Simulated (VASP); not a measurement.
A run of VASP 6.6.1 is set up as follows.

The input POSCAR:

```
NaI
1.0
    0.0000000000      3.5431917333      3.5431917333
    3.5431917333      0.0000000000      3.5431917333
    3.5431917333      3.5431917333      0.0000000000
Na I
1 1
Direct
    0.0000000000      0.0000000000      0.0000000000
    0.2500000000      0.2500000000      0.2500000000
```

The input INCAR.step1:

```
ALGO = Normal
EDIFF = 1E-8
ENCUT = 500
GGA = PE
ISMEAR = 0
LASPH = T
LCHARG = F
LREAL = F
LWAVE = T
NELM = 80
PREC = Accurate
SIGMA = 0.01
```

Contents of INCAR.step2:

```
ALGO = Exact
EDIFF = 1E-8
ENCUT = 500
GGA = PE
ISMEAR = 0
ISTART = 1
LASPH = T
LCHARG = F
LOPTICS = T
LREAL = F
LWAVE = T
NBANDS = 954
NELM = 1
PREC = Accurate
SIGMA = 0.01
```

The input INCAR.step3:

```
ALGO = EVGW0
EDIFF = 1E-8
ENCUT = 500
ENCUTGW = 200
GGA = PE
ISMEAR = 0
ISTART = 1
LASPH = T
LCHARG = F
LREAL = F
LWAVE = F
NBANDS = 954
NBANDSGW = 16
NELMGW = 1
NOMEGA = 96
OMEGAMAX = 30
PREC = Accurate
PRECFOCK = Fast
SIGMA = 0.01
```

Contents of KPOINTS:

```
k-points
0
Gamma
  4 4 4
```

Potentials or basis: VASP PAW PBE potentials, release 64 (Na_sv_GW, I_GW).

Command:

```console
$ cat potpaw_PBE.64/Na_sv_GW/POTCAR potpaw_PBE.64/I_GW/POTCAR > POTCAR
$ cp INCAR.step1 INCAR
$ mpirun -np 1 vasp_std > vasp.out
$ cp INCAR.step2 INCAR
$ mpirun -np 1 vasp_std > vasp.out
$ cp INCAR.step3 INCAR
$ mpirun -np 1 vasp_std > vasp.out
```

Question: Predict the quasiparticle gap.

Answer: 6.26 eV.

Question: Estimate the least direct quasiparticle gap.

Answer: 6.26 eV.

Question: What does it give for the least direct gap of the starting levels on the mesh?

Answer: 3.82 eV.

Caveat: the k points lie up to 0.38 Å⁻¹ apart; bands, screening cutoff and mesh are small and nothing is extrapolated, so the quasiparticle values aren't converged; the structure was generated, so it needn't be the stable form of NaI; spin-orbit coupling is left out, which moves the levels of the heavy elements.

Cost: the VASP run behind this (2 atoms in its input) took 49 min (wall time) on one MPI rank of Intel Xeon 8259CL. The host was shared with other jobs, which can slow a run.
